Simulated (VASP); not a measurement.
A run of VASP 6.6.1 is set up as follows.

Contents of INCAR:

```
SYSTEM = GdBi
PREC = Accurate ; ENCUT = 600
EDIFF = 1E-7 ; ISMEAR = -1
SIGMA = 0.1 ; LREAL = .FALSE.
LASPH = .TRUE. ; NELM = 200
ALGO = Normal ; ISIF = 3
LWAVE = .FALSE. ; LCHARG = .FALSE.
ISPIN = 2 ; MAGMOM = 4.9 0
LORBIT = 11 ; LMAXMIX = 6
GGA = PS ; IVDW = 12
IBRION = 2 ; NSW = 80
EDIFFG = -0.005 ; GGA_COMPAT = .FALSE.
NELMIN = 4
```

KPOINTS

```
regular mesh
0
G
  9 9 9
  0 0 0
```

File POSCAR:

```
GdBi
1.0
    0.0000000000      3.1941487450      3.1941487450
    3.1941487450      0.0000000000      3.1941487450
    3.1941487450      3.1941487450      0.0000000000
Gd Bi
1 1
Direct
    0.0000000000      0.0000000000      0.0000000000
    0.5000000000      0.5000000000      0.5000000000
```

Potentials or basis: VASP PAW PBE potentials, release 64 (Gd, Bi_d).

The run is started by

```bash
$ cat potpaw_PBE.64/Gd/POTCAR potpaw_PBE.64/Bi_d/POTCAR > POTCAR
$ mpirun -np 1 vasp_std > vasp.out
```

Problem. Predict the relaxed cell.

Solution. a = 4.381 Å, b = 4.381 Å, c = 4.381 Å, α = 60.00°, β = 60.00°, γ = 60.00°.

Problem. What does it give for the dispersion energy per atom?

Solution. -0.552 eV.

Problem. What does it give for the net moment?

Solution. 6.96 μB per cell.

Final structure:
```cif
data_structure
_symmetry_space_group_name_H-M 'P 1'
_symmetry_Int_Tables_number 1
_cell_length_a 4.3807
_cell_length_b 4.3807
_cell_length_c 4.3807
_cell_angle_alpha 60.000
_cell_angle_beta 60.000
_cell_angle_gamma 60.000
_cell_volume 59.44
loop_
_atom_site_label
_atom_site_type_symbol
_atom_site_fract_x
_atom_site_fract_y
_atom_site_fract_z
_atom_site_occupancy
Gd1 Gd 0.00000 0.00000 0.00000 1
Bi1 Bi 0.50000 0.50000 0.50000 1
```

 The state reached can hang on the start; a lower one may exist.

Run time: the PBEsol+D3(BJ) cell relaxation behind this (2 atoms in its input) needed 20 min of wall time on one MPI rank of Intel Xeon Platinum 8259CL (Skylake/Cascade Lake). The host was shared with other jobs, which can slow a run.
